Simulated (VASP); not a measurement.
# AgB2 (P6/mmm) in VASP: a series of runs

AgB2 is run at these levels: revPBE, BLYP+D3(BJ); tasks: relaxation of shape and atoms at fixed volume, single point.

Program: VASP 6.6.1. These are calculated values, not measurements. Logs are shortened: lines on timing, memory, paths and dates and some standing lists are left out, and cuts for length are marked.

### 1 The cell of the first run

The structure is hexagonal, space group P6/mmm (No. 191). The conventional cell has a = 2.955 Å, b = 2.955 Å, c = 3.741 Å, α = 90.00°, β = 90.00°, γ = 120.00°. Ag (site symmetry 6/mmm) has 12 B at 2.53 Å and 6 Ag at 2.95 Å within 3.3 Å. Within 2.3 Å of B (site symmetry -6m2) lie 3 B at 1.71 Å.

### 2 Relaxation of shape and atoms at fixed volume, revPBE (9.43 Å³/atom)

Input file INCAR:

```
SYSTEM = AgB2
PREC     = Accurate       ! precision mode
ENCUT    = 600            ! plane-wave cutoff, eV
EDIFF    = 1E-6           ! SCF threshold, eV
ISMEAR   = 0              ! smearing method
SIGMA    = 0.05           ! smearing width, eV
LREAL    = .FALSE.        ! projectors in reciprocal space
LASPH    = .TRUE.         ! aspherical terms in the spheres
NELM     = 80             ! most SCF steps
ALGO     = Normal         ! electronic algorithm
ISIF     = 4              ! what is computed and relaxed
LWAVE    = .FALSE.        ! write WAVECAR
LCHARG   = .FALSE.        ! write CHGCAR
GGA      = RE             ! functional
IBRION   = 2              ! ionic algorithm
NSW      = 60             ! ionic steps
EDIFFG   = -0.04          ! ionic threshold
```

Input file KPOINTS:

```
Automatic mesh
0
G
  10 10 8
  0 0 0
```

Input file POSCAR:

```
AgB2
1.0
    2.9546548797      0.0000000000      0.0000000000
   -1.4773274398      2.5588061853      0.0000000000
    0.0000000000      0.0000000000      3.7410370446
Ag B
1 2
Direct
    0.0000000000      0.0000000000      0.0000000000
    0.3333333333      0.6666666667      0.5000000000
    0.6666666667      0.3333333333      0.5000000000
```

Potentials or basis: VASP PAW PBE potentials, release 64 (Ag, B).

Run with:

```
cat potpaw_PBE.64/Ag/POTCAR potpaw_PBE.64/B/POTCAR > POTCAR
mpirun -np 1 vasp_std > vasp.out
```

OUTCAR:

```text
SYSTEM = AgB2
   PREC = Accurate
   ENCUT = 600
   EDIFF = 1E-6
   ISMEAR = 0
   LREAL = .FALSE.
   LASPH = .TRUE.
   NELM = 80
   ISIF = 4
   GGA = RE
   IBRION = 2
   NSW = 60
   EDIFFG = -0.04

 ion  position               nearest neighbor table
   1  0.000  0.000  0.000-   2 2.53   3 2.53   2 2.53   3 2.53   3 2.53   3 2.53   2 2.53   2 2.53
                             3 2.53   3 2.53   2 2.53   2 2.53
   2  0.333  0.667  0.500-   3 1.71   3 1.71   3 1.71   1 2.53   1 2.53   1 2.53   1 2.53   1 2.53
                             1 2.53
   3  0.667  0.333  0.500-   2 1.71   2 1.71   2 1.71   1 2.53   1 2.53   1 2.53   1 2.53   1 2.53
                             1 2.53

  LATTYP: Found a hexagonal cell.
 ALAT       =     2.9546548797
 C/A-ratio  =     1.2661502602

  Lattice vectors:

 A1 = (   2.9546548797,   0.0000000000,   0.0000000000)
 A2 = (  -1.4773274398,   2.5588061853,   0.0000000000)
 A3 = (   0.0000000000,   0.0000000000,   3.7410370446)

Analysis of symmetry for initial positions (statically):
=====================================================================
 Subroutine PRICEL returns:
 Original cell was already a primitive cell.

 Routine SETGRP: Setting up the symmetry group for a
 hexagonal supercell.

 Subroutine GETGRP returns: Found 24 space group operations
 (whereof 24 operations were pure point group operations)
 out of a pool of 24 trial point group operations.

The static configuration has the point symmetry D_6h.

Analysis of symmetry for dynamics (positions and initial velocities):
=====================================================================
 Subroutine PRICEL returns:
 Original cell was already a primitive cell.

 Routine SETGRP: Setting up the symmetry group for a
 hexagonal supercell.

 Subroutine GETGRP returns: Found 24 space group operations
 (whereof 24 operations were pure point group operations)
 out of a pool of 24 trial point group operations.

The dynamic configuration has the point symmetry D_6h.

 Subroutine INISYM returns: Found 24 space group operations
 (whereof 24 operations are pure point group operations),
 and found     1 'primitive' translations

----------------------------------------------------------------------------------------

                                     Primitive cell

  volume of cell :      28.2837

  direct lattice vectors                    reciprocal lattice vectors
     2.954654880  0.000000000  0.000000000     0.338449004  0.195403623  0.000000000
    -1.477327440  2.558806185  0.000000000     0.000000000  0.390807247  0.000000000
     0.000000000  0.000000000  3.741037045     0.000000000  0.000000000  0.267305559

  length of vectors
     2.954654880  2.954654880  3.741037045     0.390807247  0.390807247  0.267305559

  position of ions in fractional coordinates (direct lattice)
     0.000000000  0.000000000  0.000000000
     0.333333333  0.666666667  0.500000000
     0.666666667  0.333333333  0.500000000

  ion indices of the primitive-cell ions
   primitive index   ion index
                 1           1
                 2           2
                 3           3

----------------------------------------------------------------------------------------

 KPOINTS: Automatic mesh

Automatic generation of k-mesh.
 Grid dimensions read from file:
 generate k-points for:   10   10    8

 Generating k-lattice:

  Cartesian coordinates                     Fractional coordinates (reciprocal lattice)
     0.033844900  0.019540362  0.000000000     0.100000000  0.000000000  0.000000000
     0.000000000  0.039080725  0.000000000     0.000000000  0.100000000  0.000000000
     0.000000000  0.000000000  0.033413195     0.000000000  0.000000000  0.125000000

  Length of vectors
     0.039080725  0.039080725  0.033413195

  Shift w.r.t. Gamma in fractional coordinates (k-lattice)
     0.000000000  0.000000000  0.000000000

 Subroutine IBZKPT returns following result:
 ===========================================

 Found     70 irreducible k-points:

 Following reciprocal coordinates:
            Coordinates               Weight
  0.000000  0.000000  0.000000      1.000000
  0.100000  0.000000  0.000000      6.000000
  0.200000  0.000000  0.000000      6.000000
  0.300000  0.000000  0.000000      6.000000
  0.400000  0.000000  0.000000      6.000000
  0.500000  0.000000  0.000000      3.000000
[... 16 lines left out ...]
  0.300000  0.100000  0.125000     24.000000
  0.400000  0.100000  0.125000     24.000000
 [... further k-points ...]
   k-points           NKPTS =     70   k-points in BZ     NKDIM =     70   number of bands    NBANDS=     12
   number of dos      NEDOS =    301   number of ions     NIONS =      3
   total plane-waves  NPLWV =  17280
   dimension x,y,z NGX =    24 NGY =   24 NGZ =   30
   dimension x,y,z NGXF=    48 NGYF=   48 NGZF=   60
   ions per type =               1   2
   NGX,Y,Z   is equivalent  to a cutoff of  13.50, 13.50, 13.33 a.u.
   NGXF,Y,Z  is equivalent  to a cutoff of  27.01, 27.01, 26.66 a.u.
 SYSTEM =  AgB2
   PREC   = accura    normal or accurate (medium, high low for compatibility)
   ISTART =      0    job   : 0-new  1-cont  2-samecut
   ICHARG =      2    charge: 1-file 2-atom 10-const
   ISPIN  =      1    spin polarized calculation?
   LNONCOLLINEAR =      F non collinear calculations
   LSORBIT =      F    spin-orbit coupling
   LASPH  =      T    aspherical Exc in radial PAW
   ENCUT  =  600.0 eV  44.10 Ry    6.64 a.u.   5.90  5.90  7.47*2*pi/ulx,y,z
   NELM   =     80;   NELMIN=  2; NELMDL= -5     # of ELM steps
   EDIFF  = 0.1E-05   stopping-criterion for ELM
   LREAL  =      F    real-space projection
   EDIFFG = -.4E-01   stopping-criterion for IOM
   NSW    =     60    number of steps for IOM
   IBRION =      2    ionic relax: 0-MD 1-quasi-New 2-CG
   NFREE  =      1    steps in history (QN), initial steepest desc. (CG)
   ISIF   =      4    stress and relaxation
   ISYM   =      2    0-nonsym 1-usesym 2-fastsym
   POTIM  = 0.5000    time-step for ionic-motion
   TEBEG  =    0.0;   TEEND  =   0.0 temperature during run
   PSTRESS=    0.0 pullay stress
   NELECT =      17.0000    total number of electrons
   NUPDOWN=      -1.0000    fix difference up-down
   EMIN   =  10.00;   EMAX   =-10.00  energy-range for DOS
   EFERMI =   0.00;   METHOD = LEGACY
   ISMEAR =     0;   SIGMA  =   0.05  broadening in eV -4-tet -1-fermi 0-gaus
   EFERMI_NEDOS =   21; number of points for ismear=-14 and -15
   IALGO  =     38    algorithm
   IMIX   =      4    mixing-type and parameters
     AMIX     =   0.40;   BMIX     =  1.00
     AMIX_MAG =   1.60;   BMIX_MAG =  1.00
  volume/ion in A,a.u.               =       9.43        63.62
  Fermi-wavevector in a.u.,A,eV,Ry     =   1.381590  2.610826 25.970666  1.908790
  Thomas-Fermi vector in A             =   2.506360
   LORBIT       =      0    0 simple, 1 ext, 2 COOP (PROOUT), +10 PAW based schemes
   GGA     = RE    functional components
   LHFCALC =     F    Hartree Fock is set to
   AEXX    =    0.0000 exact exchange contribution
   IVDW    =     0    specifies the selected vdW correction
   LEPSILON=     F    determine dielectric tensor
   LRPA    =     F    only Hartree local field effects (RPA)
 conjugate gradient relaxation of ions
 non-spin polarized calculation
 Gauss-broadening in eV      SIGMA  =   0.05
  energy-cutoff  :      600.00
  volume of cell :       28.28
 maximum number of plane-waves:       962
 NGX is ok and might be reduce to    24

--------------------------------------- Ionic step        1  -------------------------------------------

 number of electron      17.0000000 magnetization

 Free energy of the ion-electron system (eV)
  ---------------------------------------------------
  ext. energy  EPLUGINS =         0.00000000
  ---------------------------------------------------
  free energy    TOTEN  =       -13.35931612 eV

  energy without entropy =      -13.35872387  energy(sigma->0) =      -13.35901999

------------------------ aborting loop because EDIFF is reached ----------------------------------------

  FORCE on cell =-STRESS in cart. coord.  units (eV):
  Direction    XX          YY          ZZ          XY          YZ          ZX
  --------------------------------------------------------------------------------------
  -------------------------------------------------------------------------------------
  Total        4.2418538      4.2418538      5.3246037      0.0000000     -0.0000000     -0.0000000
  in kB      240.2869117    240.2869117    301.6210936      0.0000000     -0.0000000     -0.0000000
  external PRESSURE =     260.7316390 kB  Pullay stress =       0.0000000 kB
[... 59 lines left out ...]
  energy  without entropy=      -13.3667059883  energy(sigma->0) =      -13.36696159

--------------------------------------- Ionic step        3  -------------------------------------------

 number of electron      16.9999999 magnetization

 Free energy of the ion-electron system (eV)
  ---------------------------------------------------
  ext. energy  EPLUGINS =         0.00000000
  ---------------------------------------------------
  free energy    TOTEN  =       -13.36769440 eV

  energy without entropy =      -13.36699484  energy(sigma->0) =      -13.36734462

 E-fermi :   8.7654     XC(G=0): -12.6083

 val. band max:        8.7474877892   @ k =   0.1000   0.1000   0.1250
 cond. band min:       8.8253987910   @ k =   0.4000   0.1000   0.2500
 fundamental gap:      0.0779110017
 Fermi energy:         8.7653776281

 k-point     1 :       0.0000    0.0000    0.0000
  band No.  band energies     occupation
      1      -4.3593      2.00000
      2       2.4265      2.00000
      3       3.4017      2.00000
      4       3.4017      2.00000
      5       4.5580      2.00000
      6       4.5580      2.00000
      7       4.6090      2.00000
      8      10.0943      0.00000
      9      10.0943      0.00000
     10      11.1186      0.00000
     11      16.3058      0.00000
     12      16.3058      0.00000
[... 331 lines left out ...]
 k-point    24 :       0.4000    0.1000    0.1250
  band No.  band energies     occupation
      1      -0.6043      2.00000
      2       0.7523      2.00000
      3       2.5436      2.00000
      4       2.6985      2.00000
      5       3.8130      2.00000
      6       5.0642      2.00000
      7       5.8163      2.00000
      8       6.6656      2.00000
      9      10.1945      0.00000
     10      12.0326      0.00000
     11      14.6707      0.00000
     12      16.6223      0.00000

 [... further k-points ...]

------------------------ aborting loop because EDIFF is reached ----------------------------------------

  FORCE on cell =-STRESS in cart. coord.  units (eV):
  Direction    XX          YY          ZZ          XY          YZ          ZX
  --------------------------------------------------------------------------------------
  -------------------------------------------------------------------------------------
  Total        4.7590280      4.7590280      4.7704989      0.0000000     -0.0000000     -0.0000000
  in kB      269.5831118    269.5831119    270.2329006      0.0000000     -0.0000000     -0.0000000
  external PRESSURE =     269.7997081 kB  Pullay stress =       0.0000000 kB
[... 18 lines left out ...]
  FREE ENERGIE OF THE ION-ELECTRON SYSTEM (eV)
  ---------------------------------------------------
  free  energy   TOTEN  =       -13.3676943997 eV

  energy  without entropy=      -13.3669948449  energy(sigma->0) =      -13.36734462

 reached required accuracy - stopping structural energy minimisation
```

Wall time 24 s (1 thread of Intel Xeon 8481C, shared host); peak memory 0.17 GiB.

What came out:

* Free energy: -13.3677 eV
* Energy gained by relaxing: 2.8 meV/atom
* Ionic steps: 3
* Pressure after relaxing: 27.0 GPa
* Band gap on the k mesh: zero (an odd number of electrons rules out a gap without spin polarisation)

Step by step:
```
step  energy change (eV)  largest force (eV/Å)  pressure (GPa)  volume (Å³)
   1              0.0000                0.0000           26.07        28.28
   2             -0.0079                0.0000           26.75        28.28
   3             -0.0084                0.0000           26.98        28.28
```

Final structure:
```xyz
3
Lattice="2.9324 0.0000 0.0000 -1.4662 2.5396 0.0000 0.0000 0.0000 3.7979" Properties=species:S:1:pos:R:3 pbc="T T T"
Ag    0.0000    0.0000    3.7979
B     0.0000    1.6930    1.8990
B     1.4662    0.8465    1.8990
```

Levels at points of the mesh, in eV from the Fermi level:
| k point | band 5 | band 6 | band 7 | band 8 | band 9 | band 10 | band 11 | band 12 |
| --- | --- | --- | --- | --- | --- | --- | --- | --- |
| (0.00, 0.00, 0.00) | -4.21 | -4.21 | -4.16 | 1.33 | 1.33 | 2.35 | 7.54 | 7.54 |
| (0.50, 0.00, 0.00) | -4.54 | -3.56 | -2.68 | -2.08 | 2.49 | 3.45 | 4.42 | 6.81 |
| (0.00, 0.00, 0.50) | -5.16 | -4.43 | -4.43 | 0.84 | 0.84 | 9.08 | 9.19 | 9.19 |
| (0.50, 0.00, 0.50) | -4.29 | -3.55 | -3.23 | -2.34 | -0.18 | 1.47 | 6.61 | 10.36 |

Caveat: the PAW data sets were made with another functional, which shifts forces and pressure a little; an odd number of electrons without spin polarisation forces a metal; a magnetic or distorted state may lie lower.

### 3 Single point, revPBE (10.97 Å³/atom)

This run uses another cell than the first one, of 10.97 Å³/atom.

Input file INCAR:

```
  PREC = Accurate
  ENCUT = 520
  EDIFF = 1E-6
  ISMEAR = 0
  SIGMA = 0.05
  LREAL = F
  LASPH = T
  NELM = 100
  ALGO = Normal
  ISIF = 2
  LWAVE = F
  LCHARG = F
  GGA = RE
  NBANDS = 16
```

Input file KPOINTS:

```
regular mesh
0
Gamma
  10 10 8
```

Input file POSCAR:

```
AgB2
1.0
    3.0354144041      0.0000000000      0.0000000000
   -1.5177072020      2.6287459849      0.0000000000
    0.0000000000      0.0000000000      4.1246941870
Ag B
1 2
Direct
    0.0000000000      0.0000000000      0.0000000000
    0.3333333333      0.6666666667      0.5000000000
    0.6666666667      0.3333333333      0.5000000000
```

Potentials or basis: VASP PAW PBE potentials, release 64 (Ag, B).

Run with:

```
cat potpaw_PBE.64/Ag/POTCAR potpaw_PBE.64/B/POTCAR > POTCAR
mpirun -np 1 vasp_std > vasp.out
```

Run time: 11 s. Hardware: 1 thread of Intel Xeon 8481C, shared host; peak memory 0.17 GiB.

It converged, with:

```yaml
Free_energy: -13.7029 eV
Pressure: -0.4 GPa
Band_gap_on_the_k_mesh: zero (an odd number of electrons rules out a gap without spin polarisation)
```

Stress tensor (GPa, compression positive):
```
-0.52  0.00  0.00
 0.00 -0.52  0.00
 0.00  0.00 -0.14
```

Levels at points of the mesh, in eV from the Fermi level:
```csv
k point,band 4,band 5,band 6,band 7,band 8,band 9,band 10,band 11,band 12,band 13
"(0.00, 0.00, 0.00)",-4.65,-3.75,-3.75,-3.70,1.10,1.27,1.27,7.55,7.55,9.36
"(0.50, 0.00, 0.00)",-5.40,-4.01,-3.23,-2.65,-1.60,2.52,2.81,3.87,5.77,7.74
"(0.00, 0.00, 0.50)",-4.55,-4.55,-3.87,-3.87,1.00,1.00,7.18,8.62,8.62,9.10
"(0.50, 0.00, 0.50)",-4.62,-3.90,-3.22,-2.73,-2.40,-0.39,1.39,6.37,9.17,9.17
```

Caveat: the PAW data sets were made with another functional, which shifts forces and pressure a little; an odd number of electrons without spin polarisation forces a metal; a magnetic or distorted state may lie lower.

### 4 Relaxation of shape and atoms at fixed volume, BLYP+D3(BJ) (9.43 Å³/atom)

Input file INCAR:

```
PREC = Accurate ; ENCUT = 600
EDIFF = 1E-6 ; ISMEAR = 0
SIGMA = 0.05 ; LREAL = F
LASPH = T ; NELM = 60
ALGO = Normal ; ISIF = 4
LWAVE = F ; LCHARG = F
GGA = B5 ; ALDAX = 1.0
AGGAX = 1.0 ; AGGAC = 1.0
ALDAC = 0.0 ; IVDW = 12
VDW_S6 = 1.0 ; VDW_S8 = 2.6996
VDW_A1 = 0.4298 ; VDW_A2 = 4.2359
IBRION = 2 ; NSW = 60
EDIFFG = -0.04
```

Input file KPOINTS:

```
Automatic mesh
0
Gamma
  10 10 8
```

Input file POSCAR:

```
AgB2
1.0
    2.9309470380      0.0000000000      0.0000000000
   -1.4654735190      2.5382745921      0.0000000000
    0.0000000000      0.0000000000      3.8018028098
Ag B
1 2
Direct
    0.0000000000      0.0000000000      0.0000000000
    0.3333333333      0.6666666667      0.5000000000
    0.6666666667      0.3333333333      0.5000000000
```

Run with:

```
cat potpaw_PBE.64/Ag/POTCAR potpaw_PBE.64/B/POTCAR > POTCAR
mpirun -np 1 vasp_std > vasp.out
```

It used 88 s of CPU time on 1 thread of Intel(R) Xeon(R) Processor (Emerald Rapids), with other jobs on the host.

Results (log left out):

```
Free energy                : -14.5912 eV
Energy gained by relaxing  : 4.0 meV/atom
Ionic steps                : 3
Pressure after relaxing    : 19.3 GPa
Band gap on the k mesh     : zero (an odd number of electrons rules out a gap without spin polarisation)
Dispersion energy per atom : -0.809 eV
```

The path:
```
step  energy change (eV)  largest force (eV/Å)  pressure (GPa)  volume (Å³)
   1              0.0000                0.0000           18.10        28.28
   2             -0.0113                0.0000           18.97        28.28
   3             -0.0121                0.0000           19.31        28.28
```

Final structure:
```yaml
crystal:
  lattice:
    - [2.90427, 0.00000, 0.00000]
    - [-1.45214, 2.51518, 0.00000]
    - [0.00000, 0.00000, 3.87195]
  atoms:
    - { symbol: Ag, position: [0.00000, 0.00000, 0.00000] }
    - { symbol: B, position: [0.33333, 0.66667, 0.50000] }
    - { symbol: B, position: [0.66667, 0.33333, 0.50000] }
```

Levels at points of the mesh, in eV from the Fermi level:
```tsv
k point	band 4	band 5	band 6	band 7	band 8	band 9	band 10	band 11	band 12
(0.00, 0.00, 0.00)	-5.36	-4.19	-4.19	-4.12	1.29	1.29	1.95	8.02	8.02
(0.50, 0.00, 0.00)	-6.25	-4.53	-3.52	-2.70	-1.98	2.65	3.44	4.32	6.87
(0.00, 0.00, 0.50)	-5.22	-5.22	-4.37	-4.37	0.88	0.88	8.52	9.47	9.47
(0.50, 0.00, 0.50)	-5.37	-4.33	-3.51	-2.89	-2.53	-0.32	1.67	7.23	10.33
```

Caveat: the PAW data sets were made with another functional, which shifts forces and pressure a little; an odd number of electrons without spin polarisation forces a metal; a magnetic or distorted state may lie lower.

### 5 Overview

```csv
task,level,cell,cutoff (eV),gap on the mesh (eV),pressure (GPa)
relaxation of shape and atoms at fixed volume,revPBE,"relaxed from a = 2.955, b = 2.955, c = 3.741 Å, angles 90.0, 90.0, 120.0°, 3 atoms",600,none,27.0
single point,revPBE,"a = 3.035, b = 3.035, c = 4.125 Å, angles 90.0, 90.0, 120.0°, 3 atoms",520,none,-0.4
relaxation of shape and atoms at fixed volume,BLYP+D3(BJ),"relaxed from a = 2.931, b = 2.931, c = 3.802 Å, angles 90.0, 90.0, 120.0°, 3 atoms",600,none,19.3
```

Alike in all rows: potentials or basis VASP PAW PBE potentials, release 64 (Ag, B); no spin polarisation; k mesh 10 × 10 × 8; smearing gaussian 0.05 eV.

Caveats: the PAW data sets were made with another functional, which shifts forces and pressure a little; an odd number of electrons without spin polarisation forces a metal; a magnetic or distorted state may lie lower.

Total energies depend on the potentials used, so only differences within one code and one set of settings carry meaning.

The gap in the log of VASP goes by the Fermi energy; the results here count the filled bands.